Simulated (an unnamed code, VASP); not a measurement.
**Pd: VASP beside the unnamed code**

Contents of INCAR:

```
  PREC = Accurate
  ENCUT = 630
  EDIFF = 1E-7
  ISMEAR = 0
  SIGMA = 0.1
  LREAL = F
  LASPH = T
  NELM = 120
  ALGO = Normal
  ISIF = 3
  LWAVE = F
  LCHARG = F
  GGA = PE
  IBRION = 2
  NSW = 90
  EDIFFG = -0.04
  GGA_COMPAT = F
  NELMIN = 4
```

The input KPOINTS:

```
Automatic mesh
0
Gamma
  6 6 6
```

POSCAR

```
Pd
1.0
    3.4785748648      0.0000000000      0.0000000000
   -1.6689136189      3.6153712210      0.0000000000
   -1.1170863617     -1.2616979802      3.0998467544
Pd
2
Direct
    0.6869183481      0.4176152640      0.3257562422
    0.7171026751      0.8762178092      0.4601068208
```

Input for the unnamed code:

```yaml
crystal:
  lattice:
    - [3.4785748648, 0.0, 0.0]
    - [-1.6689136189, 3.615371221, 0.0]
    - [-1.1170863617, -1.2616979802, 3.0998467544]
  atoms:
    - { symbol: Pd, position: [0.6869183481, 0.417615264, 0.3257562422] }
    - { symbol: Pd, position: [0.7171026751, 0.8762178092, 0.4601068208] }
basis:
  ecutwfc: 420
kpoints:
  mp_grid: { grid: [6, 6, 6] }
hamiltonian:
  xc: pbe
scf:
  occupations: { method: gaussian, width: 0.1 }
  lower_state_search: "off"
output:
  forces: true
  stress: true
  eigenvalues: true
relax:
  adjacent_minimum: "off"
  f_tol: 0.04
  max_steps: 70
  cell: { stress_tol: 0.4 }
```

Alike in both runs: task relaxation of cell and atoms; functional PBE; k mesh 6 × 6 × 6; occupations gaussian, width 0.1 eV; no spin polarisation.

```csv
,VASP,unnamed code
version,VASP 6.6.1,unnamed code
potentials or method,"VASP PAW PBE potentials, release 64 (Pd_sv_GW)","scalar-relativistic, plane waves, PAW"
plane-wave cutoff (eV),630,420
valence electrons in the cell,36,36
```

|  | VASP | unnamed code | unnamed code less VASP |
| --- | --- | --- | --- |
| gap on the k mesh at the Fermi level, each at its own relaxed structure (eV) | none | none | - |
| relaxed volume (Å³/atom) | 15.16 | 15.27 | +0.107 |
| relaxed length of the cell vector where the two differ most in proportion (Å) | 4.763 | 4.809 | +0.0459 |

A gap of «none» marks a metal or a gap that the smearing closes.

The k mesh is coarse, so the values compare programs but aren't converged. Noted on VASP's run: the volume moved by over 15 %.
